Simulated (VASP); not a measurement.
System: Ag5PS3Cl2 (a cell with a defect).

```xyz
11
Lattice="-7.5616 -0.0720 0.0149 -0.0126 -0.0012 6.3653 0.0479 5.6614 3.1816" Properties=species:S:1:pos:R:3 pbc="T T T"
Cl   -3.6802    3.4194    3.9102
Cl   -3.6034    1.9624    7.2238
Ag   -5.8673    2.2079    5.6379
Ag   -1.6402    3.5286    2.3479
Ag   -1.5941    2.1352    5.7209
Ag   -5.9596    3.3646    2.4270
Ag   -3.9352    0.0437    2.4293
S    -7.4672    1.6250    1.7182
S    -6.1341    5.4064    7.3376
S    -1.7807    0.1346    4.1591
P    -7.5335   -0.0172    2.9180
```

Base run:

```yaml
Program: VASP 6.6.1
Functional: PBE
Potentials_or_basis: VASP PAW PBE potentials, release 64 (Cl, Ag, S, P)
Cutoff: 400 eV
k_mesh: 3 × 3 × 3
Occupations: gaussian, width 0.01 eV
Spin: no spin polarisation
```

Its results: pressure 0.7 GPa; largest force 6.129 eV/Å.

Problem. The run is repeated on the same cell with these changes: k mesh from 3 × 3 × 3 to 1 × 1 × 1; occupations from gaussian, width 0.01 eV to gaussian, width 0.05 eV. What comes out?

Solution. Pressure -0.6 GPa; largest force 6.333 eV/Å.

Caveats: some runs use coarse meshes.

Of two timed runs behind this (PBE single point; inputs of 11 atoms), the shorter took 28 s of wall time and the longer 3.4 min, on one MPI rank of Intel Xeon 8481C. Launch command of the longer: `mpirun -np 1 vasp_std > vasp.out`. The hosts were shared with other jobs.
